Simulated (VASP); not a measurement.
# Si16C (a cell with a defect) in VASP: further runs, part 2 of 2

VASP 6.6.1. The steps go on from the part before.

## Step 3: Single point, PBEsol, collinear spin, zero start

The input, INCAR:

```
PREC     = Accurate       # precision mode
ENCUT    = 520            # plane-wave cutoff, eV
EDIFF    = 1E-7           # SCF threshold, eV
ISMEAR   = -1             # smearing method
SIGMA    = 0.05           # smearing width, eV
LREAL    = Auto         
LASPH    = True           # aspherical terms in the spheres
NELM     = 150            # most SCF steps
ALGO     = Normal         # electronic algorithm
ISIF     = 2              # what is computed and relaxed
LWAVE    = False          # write WAVECAR
LCHARG   = False          # write CHGCAR
ISPIN    = 2              # spin polarisation
MAGMOM   = 0 0 0 0 0 0 0 0 0 0 0 0 0 0 0 0 0 # initial moments
LORBIT   = 11             # projections on sites
GGA      = PS             # functional
NBANDS   = 52             # bands
```

The input, KPOINTS:

```
regular mesh
0
Gamma
  2 2 2
```

The input, POSCAR:

```
Si16C
1.0
    0.0000000000      5.4300000000      5.4300000000
    5.4300000000      0.0000000000      5.4300000000
    5.4300000000      5.4300000000      0.0000000000
Si C
16 1
Direct
   -0.0239963168      0.0641988950     -0.0613075506
    0.2133057090      0.0626611418      0.0705064457
   -0.0256169429      0.0220810313      0.4499079190
    0.0415745856      0.1999723757      0.5820165746
    0.1118139963      0.4663075506     -0.1094383057
    0.0938858195      0.6562615101      0.0681215470
   -0.1246316759      0.5715193370      0.4700460405
    0.0862062615      0.6244198895      0.5718784530
    0.5688121547     -0.0327716390     -0.0401933702
    0.6452394107      0.0642081031      0.1721086556
    0.4231399632      0.0570441989      0.5205616943
    0.5916574586      0.1907734807      0.6072744015
    0.4998618785      0.4279834254      0.1887753223
    0.7628268877      0.5431952118      0.1455709024
    0.4831215470      0.5461418048      0.4948342541
    0.5023388582      0.6942173112      0.6865377532
    0.3844014733      0.5947697974      0.9863351750
```

Potentials or basis: VASP PAW PBE potentials, release 64 (Si, C).

The run is started by

```console
$ cat potpaw_PBE.64/Si/POTCAR potpaw_PBE.64/C/POTCAR > POTCAR
$ mpirun -np 1 vasp_std > vasp.out
```

It took 11 min on 1 thread of Intel Xeon Platinum 8259CL at 2.50GHz (Skylake/Cascade Lake), shared host; peak memory 0.7 GiB.

It converged, with:

* Free energy: -93.7095 eV
* Pressure: -1.9 GPa
* Largest force: 2.759 eV/Å
* Band gap on the k mesh: zero (filled and empty bands overlap)
* Net moment: 0.00 μB per cell
* Valence electrons inside the program's atomic spheres: Si 1.66, 1.62, 1.61, 1.67, 1.68, 1.64, 1.65, 1.60 (each value once); C 2.44

Forces in eV/Å, atoms in the order of the input:
```
Si  -0.356  2.067 -0.060
Si   1.662 -1.975 -0.974
Si  -0.411  0.122  0.140
Si  -1.033 -0.137  0.284
Si   0.307  1.764 -1.474
Si   0.762 -0.186  0.713
Si  -0.691 -0.007  0.713
Si  -0.110 -1.359  1.801
Si  -0.234  2.018  0.024
Si  -0.091 -0.941 -0.404
Si   0.901 -0.257  0.645
Si  -1.662  0.753 -1.008
Si  -0.242  0.712  0.159
Si   1.017 -1.093 -0.207
Si   0.358 -1.431 -0.002
Si   0.171  0.920 -0.498
C   -0.347 -0.971  0.145
```

Stress tensor (GPa, compression positive):
```
-4.25  0.18 -0.69
 0.18 -0.06  0.12
-0.69  0.12 -1.39
```

Levels at points of the mesh, in eV from the Fermi level:
Spin up:
| k point | band 32 | band 33 | band 34 | band 35 | band 36 | band 37 |
| --- | --- | --- | --- | --- | --- | --- |
| (0.00, 0.00, 0.00) | -0.54 | -0.25 | -0.11 | -0.02 | 0.11 | 0.34 |
| (0.50, 0.00, 0.00) | -0.69 | -0.62 | 0.00 | 0.57 | 0.74 | 0.99 |
| (0.00, 0.50, 0.00) | -0.88 | -0.74 | -0.20 | 0.17 | 0.48 | 0.86 |
| (0.00, 0.00, 0.50) | -0.63 | -0.45 | 0.03 | 0.41 | 0.53 | 1.07 |
| (0.50, 0.50, 0.50) | -0.93 | -0.58 | -0.41 | -0.01 | 0.49 | 0.83 |
| (0.50, 0.50, 0.00) | -0.82 | -0.44 | -0.22 | 0.57 | 1.19 | 1.31 |
| (0.00, 0.50, 0.50) | -0.93 | -0.58 | -0.42 | 0.58 | 1.10 | 1.23 |
| (0.50, 0.00, 0.50) | -0.93 | -0.84 | -0.28 | 0.49 | 0.80 | 1.18 |
Spin down:
```csv
k point,band 32,band 33,band 34,band 35,band 36,band 37
"(0.00, 0.00, 0.00)",-0.54,-0.25,-0.11,-0.02,0.11,0.34
"(0.50, 0.00, 0.00)",-0.69,-0.62,0.00,0.57,0.74,0.99
"(0.00, 0.50, 0.00)",-0.88,-0.74,-0.20,0.17,0.48,0.86
"(0.00, 0.00, 0.50)",-0.63,-0.45,0.03,0.41,0.53,1.07
"(0.50, 0.50, 0.50)",-0.93,-0.58,-0.41,-0.01,0.49,0.83
"(0.50, 0.50, 0.00)",-0.82,-0.44,-0.22,0.57,1.19,1.31
"(0.00, 0.50, 0.50)",-0.93,-0.58,-0.42,0.58,1.10,1.23
"(0.50, 0.00, 0.50)",-0.93,-0.84,-0.28,0.49,0.80,1.18
```

Caveat: the k points lie up to 0.50 Å⁻¹ apart; the PAW data sets were made with another functional, which shifts forces and pressure a little.

## Step 4: Single point, PBEsol, collinear spin, zero start

The input, INCAR:

```
PREC = Accurate ; ENCUT = 520
EDIFF = 1E-7 ; ISMEAR = -1
SIGMA = 0.05 ; LREAL = Auto
LASPH = T ; NELM = 150
ALGO = Normal ; ISIF = 2
LWAVE = F ; LCHARG = F
ISPIN = 2 ; MAGMOM = 0 0 0 0 0 0 0 0 0 0 0 0 0 0 0 0 0
LORBIT = 11 ; GGA = PS
NBANDS = 52
```

The input, KPOINTS:

```
Automatic mesh
0
Gamma
  2 2 2
```

The input, POSCAR:

```
Si16C
1.0
    0.0000000000      5.4300000000      5.4300000000
    5.4300000000      0.0000000000      5.4300000000
    5.4300000000      5.4300000000      0.0000000000
Si C
16 1
Direct
   -0.0317955801      0.0274125230     -0.0200460405
    0.0449631676      0.2087384899      0.1114272560
   -0.0297697974      0.0691804788      0.4646132597
    0.0936187845      0.1778913444      0.6124033149
   -0.0295764273      0.5896132597     -0.0770902394
    0.1378176796      0.6733057090      0.0518876611
    0.0288950276      0.5652854512      0.4211049724
    0.1714272560      0.6986095764      0.5370257827
    0.4216666667     -0.0323112339      0.0376519337
    0.6324401473     -0.0258655617      0.1714640884
    0.4632136280      0.0138213628      0.5025322284
    0.6212615101      0.0944290976      0.6628637201
    0.5444935543      0.3565745856      0.1037937385
    0.6242081031      0.6091988950      0.1489963168
    0.5178545120      0.4934162063      0.4990515654
    0.6189226519      0.6424401473      0.6264732965
    0.4309023941      0.5865745856      0.8998710866
```

The run is started by

```console
$ cat potpaw_PBE.64/Si/POTCAR potpaw_PBE.64/C/POTCAR > POTCAR
$ mpirun -np 1 vasp_std > vasp.out
```

Wall time 8.9 min (1 thread of Intel Xeon Platinum 8259CL at 2.50GHz (Skylake/Cascade Lake), shared host); peak memory 0.7 GiB.

Results (log left out):

```yaml
Free_energy: -94.8983 eV
Pressure: -1.1 GPa
Largest_force: 2.202 eV/Å
Band_gap_on_the_k_mesh: zero (filled and empty bands overlap)
Net_moment: 0.00 μB per cell
Valence_electrons_inside_the_program's_atomic_spheres: Si 1.68, 1.65, 1.70, 1.67, 1.61, 1.66, 1.63, 1.60, 1.71, 1.64 (each value once); C 2.41
```

Forces in eV/Å, atoms in the order of the input:
```
Si   1.756 -0.326  0.698
Si  -1.700 -0.847  0.645
Si   0.416  1.583 -0.229
Si  -0.303 -1.046  0.742
Si  -0.424  0.724  0.165
Si  -1.424  0.302  0.048
Si   0.818  1.017 -1.103
Si   0.407 -0.949 -1.678
Si   0.051 -0.854  0.556
Si   0.112 -0.156  0.698
Si   0.787  0.855  0.834
Si   0.379 -1.648 -0.651
Si   0.194  0.124  0.455
Si  -1.387 -1.300  0.181
Si   0.384  2.056 -0.688
Si  -0.186 -0.306  0.205
C    0.119  0.770 -0.879
```

Stress tensor (GPa, compression positive):
```
-0.82  1.01 -1.51
 1.01  1.10 -1.30
-1.51 -1.30 -3.50
```

Levels at points of the mesh, in eV from the Fermi level:
Spin up:
```
           k point  band 31  band 32  band 33  band 34  band 35  band 36  band 37  band 38
(0.00, 0.00, 0.00)    -0.97    -0.88    -0.55    -0.52    -0.35     0.04     0.38     0.50
(0.50, 0.00, 0.00)    -1.06    -0.93    -0.74    -0.31     0.17     0.73     0.82     1.11
(0.00, 0.50, 0.00)    -1.25    -0.95    -0.82    -0.51     0.38     0.57     0.99     1.13
(0.00, 0.00, 0.50)    -1.16    -0.99    -0.78     0.06     0.42     0.72     0.75     1.08
(0.50, 0.50, 0.50)    -1.63    -1.00    -0.90    -0.04     0.01     0.24     0.59     0.97
(0.50, 0.50, 0.00)    -1.46    -1.40    -0.77    -0.66     0.45     0.94     1.21     1.68
(0.00, 0.50, 0.50)    -1.36    -1.28    -1.15    -0.16     0.78     0.95     1.22     1.47
(0.50, 0.00, 0.50)    -1.39    -1.25    -0.74     0.03     0.32     1.07     1.35     1.45
```
Spin down:
```tsv
k point	band 31	band 32	band 33	band 34	band 35	band 36	band 37	band 38
(0.00, 0.00, 0.00)	-0.97	-0.88	-0.55	-0.52	-0.35	0.04	0.38	0.50
(0.50, 0.00, 0.00)	-1.06	-0.93	-0.74	-0.31	0.17	0.73	0.82	1.11
(0.00, 0.50, 0.00)	-1.25	-0.95	-0.82	-0.51	0.38	0.57	0.99	1.13
(0.00, 0.00, 0.50)	-1.16	-0.99	-0.78	0.06	0.42	0.72	0.75	1.08
(0.50, 0.50, 0.50)	-1.63	-1.00	-0.90	-0.04	0.01	0.24	0.59	0.97
(0.50, 0.50, 0.00)	-1.46	-1.40	-0.77	-0.66	0.45	0.94	1.21	1.68
(0.00, 0.50, 0.50)	-1.36	-1.28	-1.15	-0.16	0.78	0.95	1.22	1.47
(0.50, 0.00, 0.50)	-1.39	-1.25	-0.74	0.03	0.32	1.07	1.35	1.45
```

Caveat: the k points lie up to 0.50 Å⁻¹ apart; the PAW data sets were made with another functional, which shifts forces and pressure a little.

## Step 5: The runs side by side

| cell | gap on the mesh (eV) | pressure (GPa) | moment (μB) | largest force (eV/Å) |
| --- | --- | --- | --- | --- |
| as given, atomic positions A | 0.20 | -0.8 | 0.00 | 2.53 |
| as given, atomic positions B | none | -1.9 | 0.00 | 2.76 |
| as given, atomic positions C | none | -1.1 | 0.00 | 2.20 |

Alike in all rows: task single point; level PBEsol; potentials or basis VASP PAW PBE potentials, release 64 (Si, C); spin collinear, zero start; k mesh 2 × 2 × 2; cutoff (eV) 520; smearing fermi-dirac 0.05 eV.

Caveats: all runs use coarse meshes; the PAW data sets were made with another functional, which shifts forces and pressure a little.

Total energies depend on the potentials used, so only differences within one code and one set of settings carry meaning.
